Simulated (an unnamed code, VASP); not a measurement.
# CsI in VASP and in the unnamed code

File POSCAR:

```
CsI
1.0
    4.2013640000      0.0000000000      0.0000000000
    0.0000000000      4.2013640000      0.0000000000
    0.0000000000      0.0000000000      4.9320360000
Cs I
1 1
Direct
    0.0000000000      0.0000000000      0.0000000000
    0.5000000000      0.5000000000      0.5000000000
```

The input INCAR.step1:

```
SYSTEM = CsI
PREC = Accurate ; ENCUT = 520
ISMEAR = 0 ; SIGMA = 0.05
LREAL = .FALSE. ; LASPH = .TRUE.
NELM = 80 ; NBANDS = 15
GGA = PE ; ALGO = Normal
EDIFF = 1E-4 ; LWAVE = .TRUE.
LCHARG = .FALSE.
```

File INCAR.step2:

```
SYSTEM = CsI
PREC = Accurate ; ENCUT = 520
EDIFF = 1E-6 ; ISMEAR = 0
SIGMA = 0.05 ; LREAL = .FALSE.
LASPH = .TRUE. ; NELM = 80
ALGO = Normal ; ISIF = 2
LWAVE = .FALSE. ; LCHARG = .FALSE.
METAGGA = R2SCAN ; LMIXTAU = .TRUE.
NBANDS = 15 ; ISTART = 1
```

The input KPOINTS:

```
Automatic mesh
0
G
  6 6 6
  0 0 0
```

Input for the unnamed code:

```yaml
crystal:
  lattice:
    - [4.201364, 0.0, 0.0]
    - [0.0, 4.201364, 0.0]
    - [0.0, 0.0, 4.932036]
  atoms:
    - { symbol: Cs, position: [0.0, 0.0, 0.0] }
    - { symbol: I, position: [0.5, 0.5, 0.5] }
basis:
  ecutwfc: 500
kpoints:
  mp_grid: { grid: [6, 6, 6] }
hamiltonian:
  xc: r2scan
scf:
  occupations: { method: gaussian, width: 0.05 }
output:
  forces: true
  stress: true
  eigenvalues: true
  write_density: true
  write_potential: true
  elf: true
  volumetric_format: npy
```

Change from the starting cell: strain -0.080 along x and y, +0.080 along z, atoms carried along.

Alike in both runs: task single point; functional r2SCAN; k mesh 6 × 6 × 6; occupations gaussian, width 0.05 eV; no spin polarisation.

```csv
,VASP,unnamed code
version,VASP 6.6.1,unnamed code
potentials or method,"VASP PAW PBE potentials, release 64 (Cs_sv, I)","scalar-relativistic, plane waves, PAW"
plane-wave cutoff (eV),520,500
valence electrons in the cell,16,26
```

VASP gave:

```
gap on the k mesh at the Fermi level (eV)                     : 3.61
least direct gap on the mesh (eV)                             : 3.73
pressure (GPa)                                                : 1.9
traceless stress, the component that is largest in VASP (GPa) : -2.14
```

What did the unnamed code give for the same quantities?

gap on the k mesh at the Fermi level (eV): 3.63; least direct gap on the mesh (eV): 3.75; pressure (GPa): 1.9; traceless stress, the component that is largest in VASP (GPa): -2.14.

VASP's potentials were made for PBE, not for r2SCAN. VASP's potentials hold 16 valence electrons a cell and the unnamed code's 26, so a difference there can come from the potentials and not from the codes.

Neither program's run includes spin-orbit coupling.

How long it took:

|  | VASP | unnamed code |
| --- | --- | --- |
| wall time | not given | 11 s |
| run on | 1 core | 1 thread |
| processor | Intel Xeon Platinum 8375C (Ice Lake) | Arm Neoverse V1 |
| launch command | `mpirun -np 1 vasp_std > vasp.out` | `dft run input.yaml --threads 1 --pin off --max-ram 2560MiB --backend cpu --events-out ev --progress --plain --runs-dir out` |

Each run was timed once on a shared host, so it is rough. A run may also have computed things that aren't shown. The unnamed code was a development build.
